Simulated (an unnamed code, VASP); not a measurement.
# One calculation of SiC, two programs

```
Si C
1.0
     0.00000    6.00727    0.00000
    -5.20244   -3.00363    0.00000
     0.00000    0.00000   21.34000
Si C
4 4
Direct
  0.16667 0.33333 0.65433
  0.16411 0.83229 0.65428
  0.66546 0.33351 0.65618
  0.66564 0.83488 0.65426
  0.33212 0.16525 0.65715
  0.33214 0.66683 0.65336
  0.83370 0.16842 0.65712
  0.83057 0.66685 0.65704
```

Alike in both runs: task single point; functional LDA; k mesh 6 × 6 × 1; occupations gaussian, width 0.04 eV; no spin polarisation.

|  | VASP | unnamed code |
| --- | --- | --- |
| version | VASP 6.6.1 | unnamed code |
| potentials or method | VASP PAW LDA potentials, release 64 (Si, C), cutoff 520 eV | scalar-relativistic, plane waves, PAW |
| valence electrons in the cell | 32 | 32 |

VASP gave:

```
gap on the k mesh at the Fermi level (eV) : 2.62
least direct gap on the mesh (eV)         : 2.78
rms of the force components (eV/Å)        : 0.111
```

Problem. Which values does the unnamed code return?

Solution. gap on the k mesh at the Fermi level (eV): 2.64; least direct gap on the mesh (eV): 2.79; rms of the force components (eV/Å): 0.110.

The unnamed code warns that its potentials were made for another functional, while VASP's fit it. LDA's correlation is that of Perdew and Zunger in VASP and of Perdew and Wang (1992) in the unnamed code. Atom by atom the forces differ by 0.001 eV/Å (rms over components). The unnamed code's warnings: xc potential rough in thin density.

Cost of the runs:

- unnamed code: 13 s of wall time on 4 threads of an Arm Neoverse V1, started by `dft run input.yaml --threads 4 --pin off --max-ram 10240MiB --backend cpu --events-out ev --progress --plain --runs-dir out`.

Each time is that of a single run on a shared host, so it is rough. A run may also have computed things that aren't shown. The unnamed code was a development build. These times show the scale of the cost.
